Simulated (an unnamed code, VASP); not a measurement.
## One calculation of NaC8, two programs

INCAR

```
SYSTEM = NaC8
  ALGO = Normal
  EDIFF = 1E-6
  ENCUT = 1130
  GGA = PE
  GGA_COMPAT = .False.
  ISIF = 2
  ISMEAR = 0
  IVDW = 12
  LASPH = .True.
  LCHARG = .False.
  LREAL = .False.
  LWAVE = .False.
  NBANDS = 30
  NELM = 120
  PREC = Accurate
  SIGMA = 0.1
```

Contents of KPOINTS:

```
k-points
0
Gamma
  6 6 4
  0 0 0
```

POSCAR

```
NaC8
1.0
    4.9759647000      0.0000000000      0.0000000000
   -2.4879824000      4.3093119000      0.0000000000
    0.0000000000      0.0000000000      4.4859969000
Na C
1 8
Direct
    0.0000000000      0.0000000000      0.5000000000
    0.3346970000      0.1673485000      0.0000000000
    0.3333333000      0.6666667000      0.0000000000
    0.8326515000      0.1673485000      0.0000000000
    0.8326515000      0.6653030000      0.0000000000
    0.1673485000      0.3346970000      0.0000000000
    0.1673485000      0.8326515000      0.0000000000
    0.6666667000      0.3333333000      0.0000000000
    0.6653030000      0.8326515000      0.0000000000
```

Input for the unnamed code:

```yaml
crystal:
  lattice:
    - [4.9759647, 0.0, 0.0]
    - [-2.4879824, 4.3093119, 0.0]
    - [0.0, 0.0, 4.4859969]
  atoms:
    - { symbol: Na, position: [0.0, 0.0, 0.5] }
    - { symbol: C, position: [0.334697, 0.1673485, 0.0] }
    - { symbol: C, position: [0.3333333, 0.6666667, 0.0] }
    - { symbol: C, position: [0.8326515, 0.1673485, 0.0] }
    - { symbol: C, position: [0.8326515, 0.665303, 0.0] }
    - { symbol: C, position: [0.1673485, 0.334697, 0.0] }
    - { symbol: C, position: [0.1673485, 0.8326515, 0.0] }
    - { symbol: C, position: [0.6666667, 0.3333333, 0.0] }
    - { symbol: C, position: [0.665303, 0.8326515, 0.0] }
basis:
  ecutwfc: 420
kpoints:
  mp_grid: { grid: [6, 6, 4] }
hamiltonian:
  xc: pbe
  dispersion: d3bj
scf:
  occupations: { method: gaussian, width: 0.1 }
  lower_state_search: "off"
output:
  forces: true
  stress: true
  eigenvalues: true
```

Alike in both runs: task single point; functional PBE; dispersion D3(BJ); k mesh 6 × 6 × 4; occupations gaussian, width 0.1 eV; no spin polarisation.

|  | VASP | unnamed code |
| --- | --- | --- |
| version | VASP 6.6.1 | unnamed code |
| potentials or method | VASP PAW PBE potentials, release 64 (Na_sv, C) | scalar-relativistic, plane waves, PAW |
| plane-wave cutoff (eV) | 1130 | 420 |
| valence electrons in the cell | 41 | 41 |

The unnamed code gave:

- gap on the k mesh at the Fermi level (eV): none
- pressure (GPa): 0.2
- traceless stress, the component that is largest in VASP (GPa): -0.08
- rms of the force components (eV/Å): 0.008

**Question.** What did VASP give for the same quantities?

**Answer.** gap on the k mesh at the Fermi level (eV): none; pressure (GPa): 0.0; traceless stress, the component that is largest in VASP (GPa): -0.02; rms of the force components (eV/Å): 0.006.

Atom by atom the forces differ by 0.001 eV/Å (rms over components). A gap of «none» marks a metal or a gap that the smearing closes.

Cost of the runs:

- unnamed code: 1.9 s of wall time on 4 threads of an Arm Neoverse N1, started by `dft run input.yaml --threads 4 --pin off --max-ram 8192MiB --backend cpu --events-out ev --progress --plain --runs-dir out`.

Each time is that of a single run on a shared host, so it is rough. A time includes anything else that the run computed. The unnamed code was a development build. These times show the scale of the cost.
